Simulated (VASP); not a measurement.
AgI:

```
CELL_PARAMETERS angstrom
4.49630 0.00000 0.00000
-2.24815 3.89391 0.00000
0.00000 0.00000 7.36649
ATOMIC_POSITIONS crystal
I 0.33333 0.66667 0.50000
I 0.66667 0.33333 0.00000
Ag 0.33333 0.66667 0.13000
Ag 0.66667 0.33333 0.63000
```

Base run:

```yaml
Program: VASP 6.6.1
Functional: PBEsol
Potentials_or_basis: VASP PAW PBE potentials, release 64 (I, Ag)
Cutoff: 500 eV
k_mesh: 7 × 7 × 4
Occupations: fermi-dirac, width 0.05 eV
Spin: no spin polarisation
```

Its results: band gap on the k mesh 1.24 eV; pressure 1.5 GPa; largest force 0.101 eV/Å.

Task: The run is repeated on the same cell with these changes: functional from PBEsol to LDA; potentials or basis from VASP PAW PBE potentials, release 64 (I, Ag) to VASP PAW LDA potentials, release 64 (I, Ag). What comes out?

Result: Band gap on the k mesh 1.13 eV; pressure -0.3 GPa; largest force 0.099 eV/Å.

Caveats: spin-orbit coupling is left out, which moves the levels of the heavy elements; the PAW data sets were made with another functional, which shifts forces and pressure a little (at least some runs).

Wall-clock times with 4 atoms in the input: PBEsol single point, 76 s; LDA single point, 1.9 min. They ran on one MPI rank of Intel Xeon 8259CL. Launch command: `mpirun -np 1 vasp_std > vasp.out`. The times give a sense of scale, and aren't a controlled comparison. The hosts were shared, so the times are rough.
